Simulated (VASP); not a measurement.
# CH2 in VASP: single point with PBEsol

Aim: the single point of CH2 with PBEsol.

Everything below comes from runs of VASP 6.6.1. Logs are shortened: lines on timing, memory, paths and dates and some standing lists are left out, and cuts for length are marked.

### 1 The cell of the first run

The cell holds a molecule in a box, 3 atoms: a = 15.000 Å, b = 15.500 Å, c = 16.000 Å, α = 90.00°, β = 90.00°, γ = 90.00°.

### 2 Single point, PBEsol, collinear spin

The input, INCAR:

```
SYSTEM = H2C
PREC = Accurate ; ENCUT = 520
EDIFF = 1E-6 ; ISMEAR = 0
SIGMA = 0.005 ; LREAL = .False.
LASPH = .True. ; NELM = 200
ALGO = Normal ; ISIF = 2
LWAVE = .False. ; LCHARG = .False.
ISPIN = 2 ; MAGMOM = 2 0 0
LORBIT = 11 ; GGA = PS
NBANDS = 14 ; ISYM = 0
GGA_COMPAT = .False. ; NELMDL = -8
```

The input, KPOINTS:

```
Automatic mesh
0
Gamma
  1 1 1
  0 0 0
```

The input, POSCAR:

```
H2C
1.0
   15.0000000000      0.0000000000      0.0000000000
    0.0000000000     15.5000000000      0.0000000000
    0.0000000000      0.0000000000     16.0000000000
C H
1 2
Direct
    0.4995895506      0.4995904259      0.4830331271
    0.5674571907      0.5014241969      0.5070257085
    0.4329532587      0.4989853772      0.5099411644
```

Potentials or basis: VASP PAW PBE potentials, release 64 (C, H).

Started as:

```console
> cat potpaw_PBE.64/C/POTCAR potpaw_PBE.64/H/POTCAR > POTCAR
> mpirun -np 1 vasp_gam > vasp.out
```

OUTCAR:

```text
SYSTEM = H2C
   PREC = Accurate
   ENCUT = 520
   EDIFF = 1E-6
   ISMEAR = 0
   LREAL = .False.
   LASPH = .True.
   NELM = 200
   ISIF = 2
   ISPIN = 2
   LORBIT = 11
   GGA = PS
   ISYM = 0
   NELMDL = -8

 ion  position               nearest neighbor table
   1  0.500  0.500  0.483-   2 1.09   3 1.09
   2  0.567  0.501  0.507-   1 1.09
   3  0.433  0.499  0.510-   1 1.09

IMPORTANT INFORMATION: All symmetrisations will be switched off!
NOSYMM: (Re-)initialisation of all symmetry stuff for point group C_1.

----------------------------------------------------------------------------------------

                                     Primitive cell

  volume of cell :    3720.0000

  direct lattice vectors                    reciprocal lattice vectors
    15.000000000  0.000000000  0.000000000     0.066666667  0.000000000  0.000000000
     0.000000000 15.500000000  0.000000000     0.000000000  0.064516129  0.000000000
     0.000000000  0.000000000 16.000000000     0.000000000  0.000000000  0.062500000

  length of vectors
    15.000000000 15.500000000 16.000000000     0.066666667  0.064516129  0.062500000

  position of ions in fractional coordinates (direct lattice)
     0.499589551  0.499590426  0.483033127
     0.567457191  0.501424197  0.507025709
     0.432953259  0.498985377  0.509941164

  ion indices of the primitive-cell ions
   primitive index   ion index
                 1           1
                 2           2
                 3           3

----------------------------------------------------------------------------------------

 KPOINTS: Automatic mesh

Automatic generation of k-mesh.
 Grid dimensions read from file:
 generate k-points for:    1    1    1

 Generating k-lattice:

  Cartesian coordinates                     Fractional coordinates (reciprocal lattice)
     0.066666667  0.000000000  0.000000000     1.000000000  0.000000000  0.000000000
     0.000000000  0.064516129  0.000000000     0.000000000  1.000000000  0.000000000
     0.000000000  0.000000000  0.062500000     0.000000000  0.000000000  1.000000000

  Length of vectors
     0.066666667  0.064516129  0.062500000

  Shift w.r.t. Gamma in fractional coordinates (k-lattice)
     0.000000000  0.000000000  0.000000000

 Subroutine IBZKPT returns following result:
 ===========================================

 Found      1 irreducible k-points:

 Following reciprocal coordinates:
            Coordinates               Weight
  0.000000  0.000000  0.000000      1.000000
   k-points           NKPTS =      1   k-points in BZ     NKDIM =      1   number of bands    NBANDS=     14
   number of dos      NEDOS =    301   number of ions     NIONS =      3
   total plane-waves  NPLWV = ******
   dimension x,y,z NGX =   112 NGY =  120 NGZ =  120
   dimension x,y,z NGXF=   224 NGYF=  240 NGZF=  240
   ions per type =               1   2
   NGX,Y,Z   is equivalent  to a cutoff of  12.41, 12.87, 12.47 a.u.
   NGXF,Y,Z  is equivalent  to a cutoff of  24.83, 25.74, 24.94 a.u.
 SYSTEM =  H2C
   PREC   = accura    normal or accurate (medium, high low for compatibility)
   ISTART =      0    job   : 0-new  1-cont  2-samecut
   ICHARG =      2    charge: 1-file 2-atom 10-const
   ISPIN  =      2    spin polarized calculation?
   LNONCOLLINEAR =      F non collinear calculations
   LSORBIT =      F    spin-orbit coupling
   LASPH  =      T    aspherical Exc in radial PAW
   ENCUT  =  520.0 eV  38.22 Ry    6.18 a.u.  27.89 28.82 29.75*2*pi/ulx,y,z
   NELM   =    200;   NELMIN=  2; NELMDL= -8     # of ELM steps
   EDIFF  = 0.1E-05   stopping-criterion for ELM
   LREAL  =      F    real-space projection
   EDIFFG = 0.1E-04   stopping-criterion for IOM
   NSW    =      0    number of steps for IOM
   IBRION =     -1    ionic relax: 0-MD 1-quasi-New 2-CG
   NFREE  =      0    steps in history (QN), initial steepest desc. (CG)
   ISIF   =      2    stress and relaxation
   ISYM   =      0    0-nonsym 1-usesym 2-fastsym
   POTIM  = 0.5000    time-step for ionic-motion
   TEBEG  =    0.0;   TEEND  =   0.0 temperature during run
   PSTRESS=    0.0 pullay stress
   NELECT =       6.0000    total number of electrons
   NUPDOWN=      -1.0000    fix difference up-down
   EMIN   =  10.00;   EMAX   =-10.00  energy-range for DOS
   EFERMI =   0.00;   METHOD = LEGACY
   ISMEAR =     0;   SIGMA  =   0.01  broadening in eV -4-tet -1-fermi 0-gaus
   EFERMI_NEDOS =   21; number of points for ismear=-14 and -15
   IALGO  =     38    algorithm
   IMIX   =      4    mixing-type and parameters
     AMIX     =   0.40;   BMIX     =  1.00
     AMIX_MAG =   1.60;   BMIX_MAG =  1.00
  volume/ion in A,a.u.               =    1240.00      8367.93
  Fermi-wavevector in a.u.,A,eV,Ry     =   0.191990  0.362808  0.501511  0.036860
  Thomas-Fermi vector in A             =   0.934314
   LORBIT       =     11    0 simple, 1 ext, 2 COOP (PROOUT), +10 PAW based schemes
   GGA     = PS    functional components
   LHFCALC =     F    Hartree Fock is set to
   AEXX    =    0.0000 exact exchange contribution
   IVDW    =     0    specifies the selected vdW correction
   LEPSILON=     F    determine dielectric tensor
   LRPA    =     F    only Hartree local field effects (RPA)
 spin polarized calculation
 Gauss-broadening in eV      SIGMA  =   0.01
  energy-cutoff  :      520.00
  volume of cell :     3720.00
 maximum number of plane-waves:     50071
 NGX is ok and might be reduce to   112

 number of electron       6.0000000 magnetization       2.0000000

 Free energy of the ion-electron system (eV)
  ---------------------------------------------------
  ext. energy  EPLUGINS =         0.00000000
  ---------------------------------------------------
  free energy    TOTEN  =       -11.96718329 eV

  energy without entropy =      -11.96718329  energy(sigma->0) =      -11.96718329

 E-fermi :  -5.5851     XC(G=0):  -0.1746

 val. band max:       -5.6493887682   @ k =   0.0000   0.0000   0.0000
 cond. band min:      -3.1810704422   @ k =   0.0000   0.0000   0.0000
 fundamental gap:      2.4683183260
 Fermi energy:        -5.5851342968

 spin component 1

 k-point     1 :       0.0000    0.0000    0.0000
  band No.  band energies     occupation
      1     -16.5592      1.00000
      2     -11.1031      1.00000
      3      -6.4708      1.00000
      4      -5.6494      1.00000
      5      -0.4323      0.00000
      6       0.2113      0.00000
      7       0.3971      0.00000
      8       0.4249      0.00000
      9       0.4519      0.00000
     10       0.5807      0.00000
     11       0.6042      0.00000
     12       0.9543      0.00000
     13       0.9630      0.00000
     14       1.0062      0.00000
 Fermi energy:        -5.5851342968

 spin component 2

 k-point     1 :       0.0000    0.0000    0.0000
  band No.  band energies     occupation
      1     -14.7548      1.00000
      2     -10.4379      1.00000
      3      -3.1811      0.00000
      4      -2.5901      0.00000
      5      -0.1317      0.00000
      6       0.3405      0.00000
      7       0.5278      0.00000
      8       0.5769      0.00000
      9       0.6225      0.00000
     10       0.6282      0.00000
     11       0.6650      0.00000
     12       1.0312      0.00000
     13       1.0385      0.00000
     14       1.1910      0.00000

------------------------ aborting loop because EDIFF is reached ----------------------------------------

  FORCE on cell =-STRESS in cart. coord.  units (eV):
  Direction    XX          YY          ZZ          XY          YZ          ZX
  --------------------------------------------------------------------------------------
  -------------------------------------------------------------------------------------
  Total        0.0142248     -0.0334664     -0.0292452      0.0009057      0.0001311     -0.0009754
  in kB        0.0061265     -0.0144137     -0.0125957      0.0003901      0.0000565     -0.0004201
  external PRESSURE =      -0.0069610 kB  Pullay stress =       0.0000000 kB

 VOLUME and BASIS-vectors are now :
 -----------------------------------------------------------------------------
  energy-cutoff  :      520.00
  volume of cell :     3720.00
      direct lattice vectors                 reciprocal lattice vectors
    15.000000000  0.000000000  0.000000000     0.066666667  0.000000000  0.000000000
     0.000000000 15.500000000  0.000000000     0.000000000  0.064516129  0.000000000
     0.000000000  0.000000000 16.000000000     0.000000000  0.000000000  0.062500000

 POSITION                                       TOTAL-FORCE (eV/Angst)
 -----------------------------------------------------------------------------------
      7.49384      7.74365      7.72853        -0.000406     -0.000295     -0.009076
      8.51186      7.77208      8.11241         0.024423      0.000314      0.003912
      6.49430      7.73427      8.15906        -0.024017     -0.000019      0.005164
 -----------------------------------------------------------------------------------
    total drift:                                0.000059     -0.000013     -0.000033

  FREE ENERGIE OF THE ION-ELECTRON SYSTEM (eV)
  ---------------------------------------------------
  free  energy   TOTEN  =       -11.9671832911 eV

  energy  without entropy=      -11.9671832911  energy(sigma->0) =      -11.96718329

 total charge

# of ion       s       p       d       tot
------------------------------------------
    1        0.856   1.493   0.000   2.349
    2        0.615   0.050   0.000   0.665
    3        0.615   0.050   0.000   0.665
--------------------------------------------------
tot          2.087   1.593   0.000   3.679

 magnetization (x)

# of ion       s       p       d       tot
------------------------------------------
    1        0.088   0.851   0.000   0.939
    2       -0.009   0.014   0.000   0.005
    3       -0.009   0.014   0.000   0.005
--------------------------------------------------
tot          0.071   0.878   0.000   0.949
```

It took 10 min on 1 thread of Intel Xeon (Emerald Rapids), shared host; peak memory 3.6 GiB.

Results:

```
Free energy                                           : -11.9672 eV
Largest force                                         : 0.025 eV/Å
Gap between the frontier levels                       : 2.47 eV
Net moment                                            : 2.00 μB per cell
Site moments                                          : C +0.94; H +0.01 μB
Valence electrons inside the program's atomic spheres : C 2.35; H 0.67
```

Forces in eV/Å, atoms in the order of the input:
```
C    0.000  0.000 -0.009
H    0.024  0.000  0.004
H   -0.024  0.000  0.005
```

Caveat: the PAW data sets were made with another functional, which shifts forces and pressure a little.
